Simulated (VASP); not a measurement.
Runs of VASP 6.6.1 on P. The structure is that of space group Im-3m (No. 229), or close to it. The cells are those of the table. This isn't the form of P at room conditions, which is orthorhombic.

```tsv
task	cell	k mesh	gap on the mesh (eV)	pressure (GPa)
single point	a = 2.568 Å, angles 109.5°, 1 atom	24 × 24 × 24	none	(a)
relaxation of cell and atoms	relaxed to 120 GPa from a = 2.142 Å, angles 109.5°, 1 atom	24 × 24 × 24	none	120.0
single point	a = 2.141 Å, angles 109.5°, 1 atom	8 × 8 × 8	none	199.6
single point	a = 2.009 Å, angles 109.5°, 1 atom	24 × 24 × 24	none	397.7
relaxation of cell and atoms	relaxed to 200 GPa from a = 2.142 Å, angles 109.5°, 1 atom	24 × 24 × 24	none	200.0
relaxation of cell and atoms	relaxed to 400 GPa from a = 2.065 Å, angles 109.5°, 1 atom	24 × 24 × 24	none	400.0
relaxation of cell and atoms	relaxed to 120 GPa from a = 2.231 Å, angles 109.5°, 1 atom	24 × 24 × 24	none	120.0
relaxation of cell and atoms	relaxed to 48 GPa from a = 2.368 Å, angles 109.5°, 1 atom	24 × 24 × 24	none	48.0
relaxation of cell and atoms	relaxed to 200 GPa from a = 2.141 Å, angles 109.5°, 1 atom	24 × 24 × 24	none	200.0
```

Alike in all rows: level PBEsol+D3(BJ); potentials or basis VASP PAW PBE potentials, release 64 (P); no spin polarisation; cutoff (eV) 500; smearing gaussian 0.1 eV.

Question: Fill in the values left out.

Answer: (a) 0.2.

Caveats: some runs use coarse meshes; the PAW data sets were made with another functional, which shifts forces and pressure a little; an odd number of electrons without spin polarisation forces a metal; a magnetic or distorted state may lie lower; the cell is relaxed towards a set pressure, so the run minimises the enthalpy, not the energy (at least some runs); the cell stands under pressure (at least some runs).

A gap of «none» marks levels without a gap at the run's occupations.

Wall times: PBEsol+D3(BJ) single point (3 runs), 3.4 to 19 s each; PBEsol+D3(BJ) cell relaxation (6 runs), 11 to 66 s each. They ran on one MPI rank of Intel Xeon (Emerald Rapids) or Intel Xeon 8481C. Launch command: `mpirun -np 1 vasp_std > vasp.out`. Each time covers all that its run computed. The hosts were shared, so the times are rough.
